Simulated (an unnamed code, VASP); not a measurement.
## Two plane-wave programs on La2AsN

```
CELL_PARAMETERS angstrom
4.19772 0.00000 0.00000
0.00000 4.19772 0.00000
0.00000 0.00000 5.95396
ATOMIC_POSITIONS crystal
N 0.00000 0.00000 0.00000
La 0.00000 0.00000 0.50000
La 0.50000 0.50000 0.00000
As 0.50000 0.50000 0.50000
```

Alike in both runs: task single point; functional r2SCAN; k mesh 6 × 6 × 4; occupations fermi-dirac, width 0.02 eV; no spin polarisation.

```csv
,VASP,unnamed code
version,VASP 6.6.1,unnamed code
potentials or method,"VASP PAW PBE potentials, release 64 (N, La, As)","plane waves, PAW"
plane-wave cutoff (eV),660,500
valence electrons in the cell,32,42
```

|  | VASP | unnamed code | unnamed code less VASP |
| --- | --- | --- | --- |
| pressure (GPa) | -4.6 | -4.5 | +0.16 |

VASP's potentials were made for PBE, not for r2SCAN. VASP's potentials hold 32 valence electrons a cell and the unnamed code's 42, so a difference there can come from the potentials and not from the codes.

Spin-orbit coupling is off throughout.

Run times:

- unnamed code: 7.3 s of wall time on 2 threads of an Arm Neoverse V2, started by `dft run input.yaml --threads 2 --pin off --max-ram 2764MiB --backend cpu --events-out ev --progress --plain --runs-dir out`.

Each time is that of a single run on a shared host, so it is rough. A time includes anything else that the run computed. The unnamed code was a development build.
